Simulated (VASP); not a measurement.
**Fe: single point with PBEsol**

Fe:

```xyz
2
Lattice="1.4333 -1.4333 -1.4333 -2.8666 0.0000 0.0000 0.0000 2.8666 -2.8666" Properties=species:S:1:pos:R:3 pbc="T T T"
Fe    0.0000    0.0000    0.0000
Fe   -1.4333    1.4333   -1.4333
```

```yaml
Program: VASP 6.6.1
Task: single point
Functional: PBEsol
Potentials_or_basis: VASP PAW PBE potentials, release 64 (Fe)
Cutoff: 600 eV
k_mesh: 12 × 11 × 6
Occupations: fermi-dirac, width 0.1 eV
Spin: no spin polarisation
Dipole_correction: no
Further_INCAR_settings: ALGO = Normal; EDIFF = 1e-06; NBANDS = 15; ISYM = 0
```

```
Pressure               : -31.5 GPa
Band gap on the k mesh : zero (bands 8 and 9 overlap by 1.57 eV)
```

Levels at points of the mesh, in eV from the Fermi level:
| k point | band 6 | band 7 | band 8 | band 9 | band 10 | band 11 |
| --- | --- | --- | --- | --- | --- | --- |
| (0.00, 0.00, 0.00) | -1.50 | -0.05 | -0.03 | -0.03 | 0.17 | 0.48 |
| (0.50, 0.00, 0.00) | 0.17 | 0.48 | 0.90 | 0.90 | 0.90 | 1.16 |
| (0.00, 0.00, 0.50) | -1.70 | -0.30 | -0.30 | -0.26 | -0.26 | 0.04 |
| (0.50, 0.00, 0.50) | -1.16 | -0.52 | -0.52 | 1.03 | 1.03 | 5.27 |

Run time: 100 s on 1 thread of Oxide Virtual Turin-like Processor, on a shared host, peak memory 0.23 GiB.

Caveat: the cell stands under tension; the PAW data sets were made with another functional, which shifts forces and pressure a little; the run has no spin polarisation. Spin polarisation is off, so any magnetic state and its effect on volume and gap are missing.
